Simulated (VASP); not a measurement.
Crystal: VHg.

```
V Hg
1.0
     0.00000    2.68147    2.68147
     2.68147    0.00000    2.68147
     2.68147    2.68147    0.00000
V Hg
1 1
Direct
  0.00000 0.00000 0.00000
  0.50000 0.50000 0.50000
```

```yaml
Program: VASP 6.6.1
Task: relaxation of cell and atoms
Functional: PBE
Potentials_or_basis: VASP PAW PBE potentials, release 64 (V_sv, Hg)
Cutoff: 500 eV
k_mesh: 6 × 6 × 6
Occupations: gaussian, width 0.1 eV
Spin: collinear spin, ferromagnetic start
Starting_moments: "[2.6, 0.0] μB"
```

At the start: pressure 11.1 GPa; volume 19.28 Å³/atom.

Problem. How do energy, volume and symmetry change on relaxing?

Solution. Over 3 steps the energy falls by 73.6 meV/atom and the volume is 21.75 Å³/atom (+12.8 %); space group Fm-3m (No. 225, to 0.1 Å) before and after; moment 3.08 μB per cell.

The path:
```tsv
step	energy change (eV)	largest force (eV/Å)	pressure (GPa)	volume (Å³)
1	0.0000	0.0000	11.13	38.56
2	-0.1148	0.0000	-3.33	46.53
3	-0.1473	0.0000	0.05	43.50
```

Final structure:
```yaml
crystal:
  lattice:
    - [0.00000, 2.79132, 2.79132]
    - [2.79132, 0.00000, 2.79132]
    - [2.79132, 2.79132, 0.00000]
  atoms:
    - { symbol: V, position: [0.00000, 0.00000, 0.00000] }
    - { symbol: Hg, position: [0.50000, 0.50000, 0.50000] }
```

The PBE cell relaxation behind this (2 atoms in its input) took 85 s on one MPI rank of Intel Xeon 8481C. Launch command: `mpirun -np 1 vasp_std > vasp.out`. The host was shared, so the time is rough.
